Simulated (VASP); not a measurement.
A run of VASP 6.6.1 is set up as follows.

File INCAR:

```
PREC = Accurate
ENCUT = 600
EDIFF = 1E-8
ISMEAR = 0
SIGMA = 0.01
LREAL = F
LASPH = T
NELM = 100
ALGO = Normal
ISIF = 3
LWAVE = F
LCHARG = F
GGA = PS
IBRION = 6
NFREE = 2
POTIM = 0.015
NSW = 1
```

KPOINTS

```
Automatic mesh
0
Gamma
  10 10 10
```

POSCAR

```
InP
1.0
    0.0000000000      2.8203469900      2.8203469900
    2.8203469900      0.0000000000      2.8203469900
    2.8203469900      2.8203469900      0.0000000000
In P
1 1
Direct
    0.0000000000      0.0000000000      0.0000000000
    0.7500000000      0.7500000000      0.7500000000
```

Potentials or basis: VASP PAW PBE potentials, release 64 (In_d, P).

Launch:

```bash
$ cat potpaw_PBE.64/In_d/POTCAR potpaw_PBE.64/P/POTCAR > POTCAR
$ mpirun -np 1 vasp_std > vasp.out
```

(1) What does it give for the elastic constants C11, C12, C44?

(2) Estimate the Voigt bulk modulus.

(3) Predict the highest phonon frequency at Γ, LO-TO splitting left out.

## Answers

(1) 136, 102, 42 GPa.

(2) 113 GPa.

(3) 346 cm⁻¹.

Pressure term: the cell is under a pressure of 11.0 GPa, the mean of the first three numbers on the first "in kB" line of OUTCAR. By convention, VASP's IBRION = 6 tables give the curvature of the energy in logarithmic strain, while the moduli and stability follow from the slopes of stress against strain. In a stressed cell the two differ by the pressure in the nine constants of the upper-left block (C11, C12, …, C33). So 11.0 GPa was added to those nine, and the others, such as C44, are unchanged. That makes C11 136 GPa in place of 126, and the Voigt bulk modulus 113 GPa in place of 102.

Caveat: the cell is under stress, which shifts elastic constants; the PAW data sets were made with another functional, which shifts forces and pressure a little.

Run time: the PBEsol elastic-constant run behind this (2 atoms in its input) took 32 min of wall time on one MPI rank of Intel Xeon 8259CL. The host was shared with other jobs.
